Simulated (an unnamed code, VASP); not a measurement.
ZnS in VASP and in the unnamed code

```
Zn S
1.0
     3.73822    0.00000    0.00000
    -1.86911    3.23739    0.00000
     0.00000    0.00000    6.14303
Zn S
2 2
Direct
  0.33333 0.66667 0.00559
  0.66667 0.33333 0.50559
  0.33333 0.66667 0.37941
  0.66667 0.33333 0.87941
```

Alike in both runs: task relaxation of cell and atoms; functional LDA; k mesh 12 × 12 × 6; no spin polarisation.

|  | VASP | unnamed code |
| --- | --- | --- |
| version | VASP 6.6.1 | unnamed code |
| potentials or method | VASP PAW LDA potentials, release 64 (Zn, S) | scalar-relativistic, plane waves, PAW |
| plane-wave cutoff (eV) | 500 | 420 |
| occupations | gaussian, width 0.01 eV | fixed |
| valence electrons in the cell | 36 | 36 |

|  | VASP | unnamed code | unnamed code less VASP |
| --- | --- | --- | --- |
| gap on the k mesh at the Fermi level, each at its own relaxed structure (eV) | 2.21 | 2.19 | -0.021 |
| relaxed volume (Å³/atom) | 18.64 | 18.59 | -0.050 |
| relaxed length of the cell vector where the two differ most in proportion (Å) | 6.149 | 6.143 | -0.0058 |

LDA's correlation is that of Perdew and Zunger in VASP and of Perdew and Wang (1992) in the unnamed code.

Run times:

|  | VASP | unnamed code |
| --- | --- | --- |
| wall time | not given | 56 s |
| run on | 1 core | 1 thread |
| processor | virtual AMD Turin | Intel Xeon at 2.5 GHz (Skylake/Cascade Lake) |
| launch command | `mpirun -np 1 vasp_std > vasp.out` | `dft run input.yaml --threads 1 --pin off --max-ram 3072MiB --backend cpu --events-out ev --progress --plain --runs-dir out` |

Each run was timed once on a shared host, so it is rough. The unnamed code's time covers its whole relaxation, of 2 steps. The unnamed code was a development build. These times show the scale of the cost.
